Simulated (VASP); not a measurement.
## KRbF2: single point with r2SCAN

KRbF2:

```xyz
4
Lattice="1.8934 1.0931 6.2157 -1.8934 1.0931 6.2157 0.0000 -2.1863 6.2157" Properties=species:S:1:pos:R:3 pbc="T T T"
K     1.8934    1.0931    6.2157
Rb    0.0000    0.0000    9.3235
F     0.0000    0.0000    4.7528
F     0.0000    0.0000   13.8943
```

```json
{
  "Program": "VASP 6.6.1",
  "Task": "single point",
  "Functional": "r2SCAN",
  "Potentials or basis": "VASP PAW PBE potentials, release 64 (K_sv, Rb_sv, F)",
  "Cutoff": "520 eV",
  "k mesh": "6 × 6 × 6",
  "Occupations": "gaussian, width 0.01 eV",
  "Spin": "no spin polarisation",
  "Dipole correction": "no",
  "Further INCAR settings": "ALGO = Normal; EDIFF = 1e-07; NBANDS = 24"
}
```

```json
{"Pressure": "2.4 GPa", "Largest force": "0.037 eV/Å", "Band gap on the k mesh": "6.95 eV (least direct gap 6.98 eV)"}
```

Forces in eV/Å, atoms in the order of the input:
```
K    0.000  0.000  0.000
Rb   0.000  0.000  0.000
F    0.000  0.000  0.037
F    0.000  0.000 -0.037
```

Levels at points of the mesh, in eV from the valence-band top:
```csv
k point,band 12,band 13,band 14,band 15,band 16,band 17,band 18,band 19,band 20,band 21
"(0.00, 0.00, 0.00)",-0.45,-0.45,-0.04,-0.04,-0.03,6.95,9.31,11.22,11.22,11.34
"(0.50, 0.00, 0.00)",-0.36,-0.36,-0.28,-0.18,-0.09,8.81,9.96,10.63,10.96,12.21
"(0.50, 0.50, 0.00)",-0.46,-0.45,-0.03,-0.02,0.00,8.17,9.58,11.03,11.82,12.82
"(0.50, 0.50, 0.50)",-0.42,-0.26,-0.26,-0.25,-0.25,8.18,8.84,10.26,10.88,11.82
```

Wall time 13 min on 1 thread of Intel(R) Xeon(R) Platinum 8488C (Sapphire Rapids), on a shared host, peak memory 0.41 GiB.

Caveat: the PAW data sets were made with another functional, which shifts forces and pressure a little. A k mesh can miss the band edges.
